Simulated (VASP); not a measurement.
Input of a VASP 6.6.1 run:

INCAR

```
SYSTEM = ZnS
ALGO     = Normal         ! electronic algorithm
EDIFF    = 1E-7           ! SCF threshold, eV
EDIFFG   = -0.01          ! ionic threshold
ENCUT    = 500            ! plane-wave cutoff, eV
GGA      = CA             ! functional
GGA_COMPAT= .FALSE.      
IBRION   = 2              ! ionic algorithm
ISIF     = 3              ! what is computed and relaxed
ISMEAR   = 0              ! smearing method
LASPH    = .TRUE.         ! aspherical terms in the spheres
LCHARG   = .FALSE.        ! write CHGCAR
LREAL    = .FALSE.        ! projectors in reciprocal space
LWAVE    = .FALSE.        ! write WAVECAR
NELM     = 120            ! most SCF steps
NELMIN   = 4            
NSW      = 100            ! ionic steps
PREC     = Accurate       ! precision mode
SIGMA    = 0.01           ! smearing width, eV
```

Contents of KPOINTS:

```
k-points
0
G
  3 3 2
  0 0 0
```

POSCAR

```
ZnS
1.0
    3.8110000000      0.0000000000      0.0000000000
   -1.9055000000      3.3004230000      0.0000000000
    0.0000000000      0.0000000000      6.2340000000
Zn S
2 2
Direct
    0.3333333333      0.6666666667      0.0000000000
    0.6666666667      0.3333333333      0.5000000000
    0.3333333333      0.6666666667      0.3850000000
    0.6666666667      0.3333333333      0.8850000000
```

Potentials or basis: VASP PAW LDA potentials, release 64 (Zn, S).

Run with:

```bash
$ cat potpaw_LDA.64/Zn/POTCAR potpaw_LDA.64/S/POTCAR > POTCAR
$ mpirun -np 1 vasp_std > vasp.out
```

Task: What does it give for the band gap on the k mesh?

Result: 2.18 eV.

Task: Predict the relaxed cell.

Result: a = 3.770 Å, b = 3.770 Å, c = 6.112 Å, α = 90.00°, β = 90.00°, γ = 120.00°.

Final structure:
```
Zn S
1.0
     3.76989    0.00000    0.00000
    -1.88494    3.26482    0.00000
     0.00000    0.00000    6.11167
Zn S
2 2
Direct
  0.33333 0.66667 0.00489
  0.66667 0.33333 0.50489
  0.33333 0.66667 0.38011
  0.66667 0.33333 0.88011
```

Caveat: the k points lie up to 0.64 Å⁻¹ apart in the final cell. Zero-point motion and thermal expansion aren't in these numbers.

The LDA cell relaxation behind this (4 atoms in its input) took 49 s of wall time on one MPI rank of Intel Xeon 8481C. The host was shared with other jobs.
